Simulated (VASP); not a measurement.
# ZnS (F-43m) in VASP: a series of runs

The runs below take ZnS through single point, with PBE.

Program: VASP 6.6.1. These are calculated values, not measurements. Logs are shortened: lines on timing, memory, paths and dates and some standing lists are left out, and cuts for length are marked.

## (1) The cell of the first run

It takes space group F-43m (No. 216, cubic). The conventional cell has a = 5.407 Å, b = 5.407 Å, c = 5.407 Å, α = 90.00°, β = 90.00°, γ = 90.00°. Within 3.1 Å of Zn (site symmetry -43m) lie 4 S at 2.34 Å. Within 3.1 Å of S (site symmetry -43m) lie 4 Zn at 2.34 Å.

## (2) Single point, PBE (19.76 Å³/atom)

Contents of INCAR:

```
SYSTEM = ZnS
PREC     = Accurate       ! precision mode
ENCUT    = 520            ! plane-wave cutoff, eV
EDIFF    = 1E-6           ! SCF threshold, eV
ISMEAR   = 0              ! smearing method
SIGMA    = 0.01           ! smearing width, eV
LREAL    = .False.        ! projectors in reciprocal space
LASPH    = .True.         ! aspherical terms in the spheres
NELM     = 80             ! most SCF steps
ALGO     = Normal         ! electronic algorithm
ISIF     = 2              ! what is computed and relaxed
LWAVE    = .False.        ! write WAVECAR
LCHARG   = .False.        ! write CHGCAR
GGA      = PE             ! functional
NBANDS   = 16             ! bands
```

Contents of KPOINTS:

```
Automatic mesh
0
Gamma
  10 10 10
  0 0 0
```

Contents of POSCAR:

```
ZnS
1.0
    0.0000000000      2.7034307514      2.7034307514
    2.7034307514      0.0000000000      2.7034307514
    2.7034307514      2.7034307514      0.0000000000
Zn S
1 1
Direct
    0.0000000000      0.0000000000      0.0000000000
    0.7500000000      0.7500000000      0.7500000000
```

Potentials or basis: VASP PAW PBE potentials, release 64 (Zn, S).

Started as:

```
$ cat potpaw_PBE.64/Zn/POTCAR potpaw_PBE.64/S/POTCAR > POTCAR
$ mpirun -np 1 vasp_std > vasp.out
```

OUTCAR:

```text
SYSTEM = ZnS
   PREC = Accurate
   ENCUT = 520
   EDIFF = 1E-6
   ISMEAR = 0
   LREAL = .False.
   LASPH = .True.
   NELM = 80
   ISIF = 2
   GGA = PE

 ion  position               nearest neighbor table
   1  0.000  0.000  0.000-   2 2.34   2 2.34   2 2.34   2 2.34
   2  0.750  0.750  0.750-   1 2.34   1 2.34   1 2.34   1 2.34

  LATTYP: Found a face centered cubic cell.
 ALAT       =     5.4068615028

  Lattice vectors:

 A1 = (   0.0000000000,   2.7034307514,   2.7034307514)
 A2 = (   2.7034307514,   0.0000000000,   2.7034307514)
 A3 = (   2.7034307514,   2.7034307514,   0.0000000000)

Analysis of symmetry for initial positions (statically):
=====================================================================
 Subroutine PRICEL returns:
 Original cell was already a primitive cell.

 Routine SETGRP: Setting up the symmetry group for a
 face centered cubic supercell.

 Subroutine GETGRP returns: Found 24 space group operations
 (whereof 24 operations were pure point group operations)
 out of a pool of 48 trial point group operations.

The static configuration has the point symmetry T_d .

Analysis of symmetry for dynamics (positions and initial velocities):
=====================================================================
 Subroutine PRICEL returns:
 Original cell was already a primitive cell.

 Routine SETGRP: Setting up the symmetry group for a
 face centered cubic supercell.

 Subroutine GETGRP returns: Found 24 space group operations
 (whereof 24 operations were pure point group operations)
 out of a pool of 48 trial point group operations.

The dynamic configuration has the point symmetry T_d .

 Subroutine INISYM returns: Found 24 space group operations
 (whereof 24 operations are pure point group operations),
 and found     1 'primitive' translations

----------------------------------------------------------------------------------------

                                     Primitive cell

  volume of cell :      39.5163

  direct lattice vectors                    reciprocal lattice vectors
     0.000000000  2.703430751  2.703430751    -0.184950178  0.184950178  0.184950178
     2.703430751  0.000000000  2.703430751     0.184950178 -0.184950178  0.184950178
     2.703430751  2.703430751  0.000000000     0.184950178  0.184950178 -0.184950178
[... 74 lines left out ...]
 SYSTEM =  ZnS
   PREC   = accura    normal or accurate (medium, high low for compatibility)
   ISTART =      0    job   : 0-new  1-cont  2-samecut
   ICHARG =      2    charge: 1-file 2-atom 10-const
   ISPIN  =      1    spin polarized calculation?
   LNONCOLLINEAR =      F non collinear calculations
   LSORBIT =      F    spin-orbit coupling
   LASPH  =      T    aspherical Exc in radial PAW
   ENCUT  =  520.0 eV  38.22 Ry    6.18 a.u.   7.11  7.11  7.11*2*pi/ulx,y,z
   NELM   =     80;   NELMIN=  2; NELMDL= -5     # of ELM steps
   EDIFF  = 0.1E-05   stopping-criterion for ELM
   LREAL  =      F    real-space projection
   EDIFFG = 0.1E-04   stopping-criterion for IOM
   NSW    =      0    number of steps for IOM
   IBRION =     -1    ionic relax: 0-MD 1-quasi-New 2-CG
   NFREE  =      0    steps in history (QN), initial steepest desc. (CG)
   ISIF   =      2    stress and relaxation
   ISYM   =      2    0-nonsym 1-usesym 2-fastsym
   POTIM  = 0.5000    time-step for ionic-motion
   TEBEG  =    0.0;   TEEND  =   0.0 temperature during run
   PSTRESS=    0.0 pullay stress
   NELECT =      18.0000    total number of electrons
   NUPDOWN=      -1.0000    fix difference up-down
   EMIN   =  10.00;   EMAX   =-10.00  energy-range for DOS
   EFERMI =   0.00;   METHOD = LEGACY
   ISMEAR =     0;   SIGMA  =   0.01  broadening in eV -4-tet -1-fermi 0-gaus
   EFERMI_NEDOS =   21; number of points for ismear=-14 and -15
   IALGO  =     38    algorithm
   IMIX   =      4    mixing-type and parameters
     AMIX     =   0.40;   BMIX     =  1.00
     AMIX_MAG =   1.60;   BMIX_MAG =  1.00
  volume/ion in A,a.u.               =      19.76       133.33
  Fermi-wavevector in a.u.,A,eV,Ry     =   1.259623  2.380341 21.587669  1.586649
  Thomas-Fermi vector in A             =   2.393173
   LORBIT       =      0    0 simple, 1 ext, 2 COOP (PROOUT), +10 PAW based schemes
   GGA     = PE    functional components
   LHFCALC =     F    Hartree Fock is set to
   AEXX    =    0.0000 exact exchange contribution
   IVDW    =     0    specifies the selected vdW correction
   LEPSILON=     F    determine dielectric tensor
   LRPA    =     F    only Hartree local field effects (RPA)
 non-spin polarized calculation
 Gauss-broadening in eV      SIGMA  =   0.01
  energy-cutoff  :      520.00
  volume of cell :       39.52
 maximum number of plane-waves:      1090
   NGX = 15   NGY = 15   NGZ = 15

 number of electron      17.9999999 magnetization

 Free energy of the ion-electron system (eV)
  ---------------------------------------------------
  ext. energy  EPLUGINS =         0.00000000
  ---------------------------------------------------
  free energy    TOTEN  =        -6.84799772 eV

  energy without entropy =       -6.84799772  energy(sigma->0) =       -6.84799772

 E-fermi :   2.1365     XC(G=0):  -9.6229

 val. band max:        2.0918534689   @ k =   0.0000   0.0000   0.0000
 cond. band min:       4.1990566763   @ k =   0.0000   0.0000   0.0000
 fundamental gap:      2.1072032073
 Fermi energy:         2.1364695519

 k-point     1 :       0.0000    0.0000    0.0000
  band No.  band energies     occupation
      1     -11.0373      2.00000
      2      -4.2408      2.00000
      3      -4.2408      2.00000
      4      -4.2408      2.00000
      5      -3.7445      2.00000
      6      -3.7445      2.00000
[... 433 lines left out ...]
      3      -3.9962      2.00000
      4      -3.9869      2.00000
      5      -3.7195      2.00000
      6      -3.6877      2.00000
[... 8 lines left out ...]
     15      15.4609      0.00000
     16      17.9356      0.00000

 [... further k-points ...]
[... 5 lines left out ...]
  --------------------------------------------------------------------------------------
  -------------------------------------------------------------------------------------
  Total        0.4036692      0.4036692      0.4036692      0.0000000      0.0000000      0.0000000
  in kB       16.3666758     16.3666758     16.3666758      0.0000000      0.0000000      0.0000000
  external PRESSURE =      16.3666758 kB  Pullay stress =       0.0000000 kB

 VOLUME and BASIS-vectors are now :
 -----------------------------------------------------------------------------
  energy-cutoff  :      520.00
  volume of cell :       39.52
      direct lattice vectors                 reciprocal lattice vectors
     0.000000000  2.703430751  2.703430751    -0.184950178  0.184950178  0.184950178
     2.703430751  0.000000000  2.703430751     0.184950178 -0.184950178  0.184950178
     2.703430751  2.703430751  0.000000000     0.184950178  0.184950178 -0.184950178

 POSITION                                       TOTAL-FORCE (eV/Angst)
 -----------------------------------------------------------------------------------
      0.00000      0.00000      0.00000        -0.000000     -0.000000     -0.000000
      4.05515      4.05515      4.05515         0.000000      0.000000      0.000000
 -----------------------------------------------------------------------------------
    total drift:                               -0.000001     -0.000001     -0.000001

  FREE ENERGIE OF THE ION-ELECTRON SYSTEM (eV)
  ---------------------------------------------------
  free  energy   TOTEN  =        -6.8479977190 eV

  energy  without entropy=       -6.8479977190  energy(sigma->0) =       -6.84799772
```

stdout:

```text
POSCAR found type information on POSCAR ZnS
 POSCAR found :  2 types and       2 ions
 scaLAPACK will be used
 LDA part: xc-table for (Slater+PW92), standard interpolation
 POSCAR, INCAR and KPOINTS ok, starting setup
 FFT: planning ... GRIDC
 FFT: planning ... GRID_SOFT
 FFT: planning ... GRID
 WAVECAR not read
 entering main loop
```

Wall time 21 s (1 thread of Intel Xeon Platinum 8259CL at 2.50GHz (Skylake/Cascade Lake), shared host); peak memory 0.17 GiB.

Results:

* Free energy: -6.8480 eV
* Pressure: 1.6 GPa
* Band gap on the k mesh: 2.11 eV

## (3) Single point, PBE

This run uses another cell than the first one, of 20.16 Å³/atom.

Contents of INCAR:

```
PREC     = Accurate       # precision mode
ENCUT    = 520            # plane-wave cutoff, eV
EDIFF    = 1E-6           # SCF threshold, eV
ISMEAR   = 0              # smearing method
SIGMA    = 0.02           # smearing width, eV
LREAL    = F              # projectors in reciprocal space
LASPH    = T              # aspherical terms in the spheres
NELM     = 100            # most SCF steps
ALGO     = Normal         # electronic algorithm
ISIF     = 2              # what is computed and relaxed
LWAVE    = F              # write WAVECAR
LCHARG   = F              # write CHGCAR
GGA      = PE             # functional
NBANDS   = 16             # bands
```

Contents of KPOINTS:

```
regular mesh
0
Gamma
  10 10 10
```

Contents of POSCAR:

```
ZnS
1.0
    0.0000000000      2.7216977295      2.7216977295
    2.7216977295      0.0000000000      2.7216977295
    2.7216977295      2.7216977295      0.0000000000
Zn S
1 1
Direct
    0.0000000000      0.0000000000      0.0000000000
    0.7500000000      0.7500000000      0.7500000000
```

Potentials or basis: VASP PAW PBE potentials, release 64 (Zn, S).

Started as:

```
$ cat potpaw_PBE.64/Zn/POTCAR potpaw_PBE.64/S/POTCAR > POTCAR
$ mpirun -np 1 vasp_std > vasp.out
```

OUTCAR:

```text
PREC = Accurate
   ENCUT = 520
   EDIFF = 1E-6
   ISMEAR = 0
   LREAL = F
   LASPH = T
   NELM = 100
   ISIF = 2
   GGA = PE

 ion  position               nearest neighbor table
   1  0.000  0.000  0.000-   2 2.36   2 2.36   2 2.36   2 2.36
   2  0.750  0.750  0.750-   1 2.36   1 2.36   1 2.36   1 2.36

  LATTYP: Found a face centered cubic cell.
 ALAT       =     5.4433954590

  Lattice vectors:

 A1 = (   0.0000000000,   2.7216977295,   2.7216977295)
 A2 = (   2.7216977295,   0.0000000000,   2.7216977295)
 A3 = (   2.7216977295,   2.7216977295,   0.0000000000)

Analysis of symmetry for initial positions (statically):
=====================================================================
 Subroutine PRICEL returns:
 Original cell was already a primitive cell.

 Routine SETGRP: Setting up the symmetry group for a
 face centered cubic supercell.

 Subroutine GETGRP returns: Found 24 space group operations
 (whereof 24 operations were pure point group operations)
 out of a pool of 48 trial point group operations.

The static configuration has the point symmetry T_d .

Analysis of symmetry for dynamics (positions and initial velocities):
=====================================================================
 Subroutine PRICEL returns:
 Original cell was already a primitive cell.

 Routine SETGRP: Setting up the symmetry group for a
 face centered cubic supercell.

 Subroutine GETGRP returns: Found 24 space group operations
 (whereof 24 operations were pure point group operations)
 out of a pool of 48 trial point group operations.

The dynamic configuration has the point symmetry T_d .

 Subroutine INISYM returns: Found 24 space group operations
 (whereof 24 operations are pure point group operations),
 and found     1 'primitive' translations

[... 106 lines left out ...]
   NUPDOWN=      -1.0000    fix difference up-down
   EMIN   =  10.00;   EMAX   =-10.00  energy-range for DOS
   EFERMI =   0.00;   METHOD = LEGACY
   ISMEAR =     0;   SIGMA  =   0.02  broadening in eV -4-tet -1-fermi 0-gaus
   EFERMI_NEDOS =   21; number of points for ismear=-14 and -15
   IALGO  =     38    algorithm
   IMIX   =      4    mixing-type and parameters
     AMIX     =   0.40;   BMIX     =  1.00
     AMIX_MAG =   1.60;   BMIX_MAG =  1.00
  volume/ion in A,a.u.               =      20.16       136.06
  Fermi-wavevector in a.u.,A,eV,Ry     =   1.251168  2.364365 21.298865  1.565422
  Thomas-Fermi vector in A             =   2.385129
   LORBIT       =      0    0 simple, 1 ext, 2 COOP (PROOUT), +10 PAW based schemes
   GGA     = PE    functional components
   LHFCALC =     F    Hartree Fock is set to
   AEXX    =    0.0000 exact exchange contribution
   IVDW    =     0    specifies the selected vdW correction
   LEPSILON=     F    determine dielectric tensor
   LRPA    =     F    only Hartree local field effects (RPA)
 non-spin polarized calculation
 Gauss-broadening in eV      SIGMA  =   0.02
  energy-cutoff  :      520.00
  volume of cell :       40.32
 maximum number of plane-waves:      1106
 NGX is ok and might be reduce to    30

 number of electron      18.0000008 magnetization

 Free energy of the ion-electron system (eV)
  ---------------------------------------------------
  ext. energy  EPLUGINS =         0.00000000
  ---------------------------------------------------
  free energy    TOTEN  =        -6.85259187 eV

  energy without entropy =       -6.85259187  energy(sigma->0) =       -6.85259187

 E-fermi :   2.0485     XC(G=0):  -9.5282

 val. band max:        1.9062291368   @ k =   0.0000   0.0000   0.0000
 cond. band min:       3.9251979286   @ k =   0.0000   0.0000   0.0000
 fundamental gap:      2.0189687919
 Fermi energy:         2.0484679382

 k-point     1 :       0.0000    0.0000    0.0000
  band No.  band energies     occupation
      1     -11.0846      2.00000
      2      -4.3489      2.00000
      3      -4.3489      2.00000
      4      -4.3489      2.00000
      5      -3.8763      2.00000
      6      -3.8763      2.00000
[... 433 lines left out ...]
      3      -4.1151      2.00000
      4      -4.1055      2.00000
      5      -3.8497      2.00000
      6      -3.8225      2.00000
[... 8 lines left out ...]
     15      15.2359      0.00000
     16      17.6091      0.00000

 [... further k-points ...]
[... 5 lines left out ...]
  --------------------------------------------------------------------------------------
  -------------------------------------------------------------------------------------
  Total        0.0384992      0.0384992      0.0384992     -0.0000000     -0.0000000      0.0000000
  in kB        1.5297230      1.5297230      1.5297230     -0.0000000     -0.0000000      0.0000000
  external PRESSURE =       1.5297230 kB  Pullay stress =       0.0000000 kB

 VOLUME and BASIS-vectors are now :
 -----------------------------------------------------------------------------
  energy-cutoff  :      520.00
  volume of cell :       40.32
      direct lattice vectors                 reciprocal lattice vectors
     0.000000000  2.721697730  2.721697730    -0.183708865  0.183708865  0.183708865
     2.721697730  0.000000000  2.721697730     0.183708865 -0.183708865  0.183708865
     2.721697730  2.721697730  0.000000000     0.183708865  0.183708865 -0.183708865

 POSITION                                       TOTAL-FORCE (eV/Angst)
 -----------------------------------------------------------------------------------
      0.00000      0.00000      0.00000        -0.000000      0.000000     -0.000000
      4.08255      4.08255      4.08255         0.000000     -0.000000      0.000000
 -----------------------------------------------------------------------------------
    total drift:                                0.000000      0.000000      0.000000

  FREE ENERGIE OF THE ION-ELECTRON SYSTEM (eV)
  ---------------------------------------------------
  free  energy   TOTEN  =        -6.8525918746 eV

  energy  without entropy=       -6.8525918746  energy(sigma->0) =       -6.85259187
```

Wall time 28 s (1 thread of Intel Xeon Platinum 8259CL at 2.50GHz (Skylake/Cascade Lake), shared host); peak memory 0.18 GiB.

Results:

| Item | Value |
| --- | --- |
| Free energy | -6.8526 eV |
| Pressure | 0.2 GPa |
| Band gap on the k mesh | 2.02 eV |

Levels at points of the mesh, in eV from the valence-band top:
```tsv
k point	band 6	band 7	band 8	band 9	band 10	band 11	band 12	band 13
(0.00, 0.00, 0.00)	-5.78	0.00	0.00	0.00	2.02	6.41	6.41	6.41
(0.50, 0.00, 0.00)	-5.59	-5.15	-0.83	-0.83	3.27	6.94	6.94	8.79
(0.50, 0.50, 0.00)	-5.57	-4.47	-2.14	-2.14	3.46	4.07	10.83	11.82
```

## (4) Single point, PBE (20.56 Å³/atom)

This run uses another cell than the first one, of 20.56 Å³/atom.

Contents of INCAR:

```
ALGO = Normal ; EDIFF = 1E-6
ENCUT = 520 ; GGA = PE
ISIF = 2 ; ISMEAR = 0
LASPH = T ; LCHARG = T
LELF = T ; LREAL = F
LVHAR = T ; LWAVE = F
NBANDS = 16 ; NELM = 60
PREC = Accurate ; SIGMA = 0.01
```

Contents of KPOINTS:

```
k-points
0
Gamma
  10 10 10
```

Contents of POSCAR:

```
ZnS
1.0
    0.0000000000      2.7397227431      2.7397227431
    2.7397227431      0.0000000000      2.7397227431
    2.7397227431      2.7397227431      0.0000000000
Zn S
1 1
Direct
    0.0000000000      0.0000000000      0.0000000000
    0.7500000000      0.7500000000      0.7500000000
```

Started as:

```
$ cat potpaw_PBE.64/Zn/POTCAR potpaw_PBE.64/S/POTCAR > POTCAR
$ mpirun -np 1 vasp_std > vasp.out
```

Wall time 32 s (1 thread of Intel Xeon Platinum 8259CL at 2.50GHz (Skylake/Cascade Lake), shared host); peak memory 0.18 GiB.

Results (log left out):

```
Free energy            : -6.8501 eV
Pressure               : -1.2 GPa
Band gap on the k mesh : 1.93 eV
```

Levels at points of the mesh, in eV from the valence-band top:
| k point | band 6 | band 7 | band 8 | band 9 | band 10 | band 11 | band 12 | band 13 |
| --- | --- | --- | --- | --- | --- | --- | --- | --- |
| (0.00, 0.00, 0.00) | -5.73 | 0.00 | 0.00 | 0.00 | 1.93 | 6.42 | 6.42 | 6.42 |
| (0.50, 0.00, 0.00) | -5.54 | -5.02 | -0.81 | -0.81 | 3.23 | 6.95 | 6.95 | 8.72 |
| (0.50, 0.50, 0.00) | -5.53 | -4.40 | -2.07 | -2.07 | 3.50 | 4.07 | 10.69 | 11.69 |

## (5) The runs side by side

```csv
cell,smearing,gap on the mesh (eV),pressure (GPa)
"a = 3.823 Å, angles 60.0°, 2 atoms",gaussian 0.01 eV,2.11,1.6
"a = 3.849 Å, angles 60.0°, 2 atoms",gaussian 0.02 eV,2.02,0.2
"a = 3.875 Å, angles 60.0°, 2 atoms",gaussian 0.01 eV,1.93,-1.2
```

Alike in all rows: task single point; level PBE; potentials or basis VASP PAW PBE potentials, release 64 (Zn, S); no spin polarisation; k mesh 10 × 10 × 10; cutoff (eV) 520.

Total energies depend on the potentials used, so only differences within one code and one set of settings carry meaning.
